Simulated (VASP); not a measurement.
Set up this calculation in VASP 6.6.1, as the native input.

```yaml
Task: single point
Functional: PBE
Dispersion: D3(BJ)
Potentials_or_basis: VASP PAW PBE potentials, release 64 (Ge_d, H)
Cutoff: 410 eV
k_mesh: 9 × 9 × 1
Occupations: gaussian, width 0.1 eV
Spin: collinear spin
Starting_moments: "[0.0, 0.0, 1.0] μB"
Dipole_correction: yes
Further_INCAR_settings: ALGO = Normal; EDIFF = 1e-06; NBANDS = 26; NELMDL = -8
```

The structure of Ge2H lies in POSCAR:

```
Ge2H
1.0
    4.0226895355      0.0000000000      0.0000000000
   -2.0113447678      3.4837513293      0.0000000000
    0.0000000000      0.0000000000     16.1842610144
Ge H
2 1
Direct
    0.3333333333      0.6666666666      0.2894331110
    0.6666666667      0.3333333333      0.2471537005
    0.7777777778      0.8888888889      0.2047706461
```

These files were run (other wordings do the same):

INCAR

```
  ALGO = Normal
  DIPOL = 0.5 0.5 0.247
  EDIFF = 1E-6
  ENCUT = 410
  GGA = PE
  GGA_COMPAT = F
  IDIPOL = 3
  ISIF = 2
  ISMEAR = 0
  ISPIN = 2
  IVDW = 12
  LASPH = T
  LCHARG = F
  LDIPOL = T
  LORBIT = 11
  LREAL = F
  LWAVE = F
  MAGMOM = 0 0 1
  NBANDS = 26
  NELM = 200
  NELMDL = -8
  PREC = Accurate
  SIGMA = 0.1
```

KPOINTS

```
k-points
0
Gamma
  9 9 1
```

Potentials or basis: VASP PAW PBE potentials, release 64 (Ge_d, H).

Command:

```bash
$ cat potpaw_PBE.64/Ge_d/POTCAR potpaw_PBE.64/H/POTCAR > POTCAR
$ mpirun -np 1 vasp_std > vasp.out
```

It gave:

```json
{"Largest force": "0.755 eV/Å", "Net moment": "0.00 μB per cell", "Valence electrons inside the program's atomic spheres": "Ge 12.32, 12.35; H 0.45", "Dispersion energy per atom": "-0.131 eV"}
```

Wall time 8.2 min on 1 thread of Oxide Virtual Turin-like Processor, with other jobs on the host, peak memory 0.4 GiB.
